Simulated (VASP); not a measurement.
Input of a VASP 6.6.1 run:

INCAR

```
PREC = Accurate ; ENCUT = 520
EDIFF = 1E-6 ; ISMEAR = -1
SIGMA = 0.05 ; LREAL = F
LASPH = T ; NELM = 80
ALGO = Normal ; ISIF = 2
LWAVE = F ; LCHARG = F
GGA = PS ; NBANDS = 12
```

KPOINTS

```
Automatic mesh
0
Gamma
  8 8 8
```

File POSCAR:

```
Sb
1.0
    1.9339264557      1.1165529598      3.3962739172
   -1.9339264557      1.1165529598      3.3962739172
    0.0000000000     -2.2331059195      3.3962739172
Sb
2
Direct
    0.7500008637      0.7500008637      0.7500008637
    0.2499991363      0.2499991363      0.2499991363
```

Potentials or basis: VASP PAW PBE potentials, release 64 (Sb).

The run is started by

```sh
$ cat potpaw_PBE.64/Sb/POTCAR > POTCAR
$ mpirun -np 1 vasp_std > vasp.out
```

(1) Estimate the pressure.

(2) Estimate the band gap on the k mesh.

Answers

(1) 30.9 GPa.

(2) zero (bands 5 and 6 overlap by 1.82 eV).

Caveat: the cell stands under pressure; the PAW data sets were made with another functional, which shifts forces and pressure a little; spin-orbit coupling is left out, which moves the levels of the heavy elements.

The PBEsol single point behind this (2 atoms in its input) needed 13 s of wall time on one MPI rank of AMD EPYC 9R45 (Zen 5). The host was shared, so the time is rough.
